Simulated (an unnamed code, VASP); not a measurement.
## Two plane-wave programs on Se

```
Se
1.0
     0.00000    3.12424    3.12424
     3.12424    0.00000    3.12424
     3.12424    3.12424    0.00000
Se
2
Cartesian
  0.7811 0.7811 0.7811
  5.4674 5.4674 5.4674
```

Alike in both runs: task single point; functional PBE; k mesh 10 × 10 × 10; occupations fermi-dirac, width 0.1 eV; no spin polarisation.

|  | VASP | unnamed code |
| --- | --- | --- |
| version | VASP 6.6.1 | unnamed code |
| potentials or method | VASP PAW PBE potentials, release 64 (Se) | plane waves (420 eV) with PAW, scalar-relativistic |
| plane-wave cutoff (eV) | 520 | 420 |
| valence electrons in the cell | 12 | 32 |

```csv
,VASP,unnamed code,unnamed code less VASP
pressure (GPa),1.7,1.7,-0.03
```

VASP's potentials hold 12 valence electrons a cell and the unnamed code's 32, so a difference there can come from the potentials and not from the codes.

Time and hardware:

- unnamed code: 4.3 s of wall time on 1 thread of an Intel Xeon Platinum 8259CL (Skylake/Cascade Lake), started by `dft run input.yaml --threads 1 --pin off --max-ram 3584MiB --backend cpu --events-out ev --progress --plain --runs-dir out`.

Each run was timed once on a shared host, so it is rough. A time includes anything else that the run computed. The unnamed code was a development build.
